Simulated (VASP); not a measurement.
# GaAs: single point with r2SCAN

Crystal: GaAs.

```
CELL_PARAMETERS angstrom
0.00000 2.83308 2.83308
2.96114 0.00000 2.83308
2.96114 2.83308 0.00000
ATOMIC_POSITIONS crystal
Ga 0.00000 0.00000 0.00000
As 0.25000 0.25000 0.25000
```

This cell differs from its parent crystal: uniaxial x strain +4.5%.

```json
{
  "Program": "VASP 6.6.1",
  "Task": "single point",
  "Functional": "r2SCAN",
  "Potentials or basis": "VASP PAW PBE potentials, release 64 (Ga_d, As_d)",
  "Cutoff": "560 eV",
  "k mesh": "8 × 8 × 8",
  "Occupations": "fermi-dirac, width 0.02 eV",
  "Spin": "no spin polarisation",
  "Dipole correction": "no",
  "Further INCAR settings": "ALGO = Normal; EDIFF = 1e-06; NBANDS = 21"
}
```

The pressure is -2.8 GPa and the band gap on the k mesh is 0.47 eV.

Stress tensor (GPa, compression positive):
```
-4.92  0.00  0.00
 0.00 -1.80  0.00
 0.00  0.00 -1.80
```

Levels at points of the mesh, in eV from the valence-band top:
```tsv
k point	band 12	band 13	band 14	band 15	band 16	band 17
(0.00, 0.00, 0.00)	-0.27	0.00	0.00	0.47	3.90	3.90
(0.50, 0.00, 0.00)	-6.62	-1.38	-1.01	1.08	4.78	5.03
(0.50, 0.50, 0.00)	-6.75	-2.79	-2.76	1.67	1.73	10.13
(0.00, 0.50, 0.50)	-7.01	-2.49	-2.49	1.95	2.16	10.32
```

It took 7.1 min on 1 thread of AMD EPYC 7R43 64-Core Processor (Zen 3), on a shared host, peak memory 0.19 GiB.

Caveat: the cell differs from its parent crystal (uniaxial x strain +4.5%); semilocal functionals underestimate gaps, and a narrow one can read as zero; the PAW data sets were made with another functional, which shifts forces and pressure a little.
